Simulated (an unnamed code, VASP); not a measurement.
# SrTa2O2 in VASP and in the unnamed code

INCAR

```
PREC = Accurate
ENCUT = 520
EDIFF = 1E-6
ISMEAR = 0
SIGMA = 0.1
LREAL = F
LASPH = T
NELM = 80
ALGO = Normal
ISIF = 2
LWAVE = F
LCHARG = F
GGA = PE
NBANDS = 55
```

The input KPOINTS:

```
regular mesh
0
Gamma
  4 4 6
```

POSCAR

```
SrTa2O2
1.0
    6.9788265900      0.0000000000      0.0000000000
    0.0000000000      6.9788265900      0.0000000000
    0.0000000000      0.0000000000      3.4738766900
Sr Ta O
2 4 4
Direct
    0.0000000000      0.0000000000      0.0000000000
    0.5000000000      0.5000000000      0.0000000000
    0.1201405000      0.6201405000      0.0000000000
    0.8798595000      0.3798595000      0.0000000000
    0.6201405000      0.8798595000      0.0000000000
    0.3798595000      0.1201405000      0.0000000000
    0.6746062000      0.1746062000      0.5000000000
    0.3253938000      0.8253938000      0.5000000000
    0.1746062000      0.3253938000      0.5000000000
    0.8253938000      0.6746062000      0.5000000000
```

Input for the unnamed code:

```yaml
crystal:
  lattice:
    - [6.97882659, 0.0, 0.0]
    - [0.0, 6.97882659, 0.0]
    - [0.0, 0.0, 3.47387669]
  atoms:
    - { symbol: Sr, position: [0.0, 0.0, 0.0] }
    - { symbol: Sr, position: [0.5, 0.5, 0.0] }
    - { symbol: Ta, position: [0.1201405, 0.6201405, 0.0] }
    - { symbol: Ta, position: [0.8798595, 0.3798595, 0.0] }
    - { symbol: Ta, position: [0.6201405, 0.8798595, 0.0] }
    - { symbol: Ta, position: [0.3798595, 0.1201405, 0.0] }
    - { symbol: O, position: [0.6746062, 0.1746062, 0.5] }
    - { symbol: O, position: [0.3253938, 0.8253938, 0.5] }
    - { symbol: O, position: [0.1746062, 0.3253938, 0.5] }
    - { symbol: O, position: [0.8253938, 0.6746062, 0.5] }
basis:
  ecutwfc: 420
kpoints:
  mp_grid: { grid: [4, 4, 6] }
hamiltonian:
  xc: pbe
scf:
  occupations: { method: gaussian, width: 0.1 }
  lower_state_search: "off"
output:
  forces: true
  stress: true
  eigenvalues: true
```

Change from the starting cell: species swapped into the Ho2CdCu2 type (P4/mbm, No. 127).

Alike in both runs: task single point; functional PBE; k mesh 4 × 4 × 6; occupations gaussian, width 0.1 eV; no spin polarisation.

|  | VASP | unnamed code |
| --- | --- | --- |
| version | VASP 6.6.1 | unnamed code |
| potentials or method | VASP PAW PBE potentials, release 64 (Sr_sv, Ta_pv, O) | scalar-relativistic, plane waves, PAW |
| plane-wave cutoff (eV) | 520 | 420 |
| valence electrons in the cell | 88 | 96 |

The unnamed code gave:

```
gap on the k mesh at the Fermi level (eV)                     : none
pressure (GPa)                                                : -1.0
traceless stress, the component that is largest in VASP (GPa) : -16.48
rms of the force components (eV/Å)                            : 0.225
```

Question: What did VASP give for the same quantities?

Answer: gap on the k mesh at the Fermi level (eV): none; pressure (GPa): -0.6; traceless stress, the component that is largest in VASP (GPa): -16.76; rms of the force components (eV/Å): 0.241.

Atom by atom the forces differ by 0.016 eV/Å (rms over components). A gap of «none» marks a metal or a gap that the smearing closes. VASP's potentials hold 88 valence electrons a cell and the unnamed code's 96, so a difference there can come from the potentials and not from the codes.

Spin-orbit coupling is off throughout.

How long it took:

|  | VASP | unnamed code |
| --- | --- | --- |
| wall time | not given | 14 s |
| run on | 1 core | 1 thread |
| processor | Intel Xeon Platinum 8488C (Sapphire Rapids) | Intel Xeon at 2.7 GHz |
| launch command | `mpirun -np 1 vasp_std > vasp.out` | `dft run input.yaml --threads 1 --pin off --max-ram 2560MiB --backend cpu --events-out ev --progress --plain --runs-dir out` |

Each run was timed once on a shared host, so it is rough. A run may also have computed things that aren't shown. The unnamed code was a development build. These times show the scale of the cost.
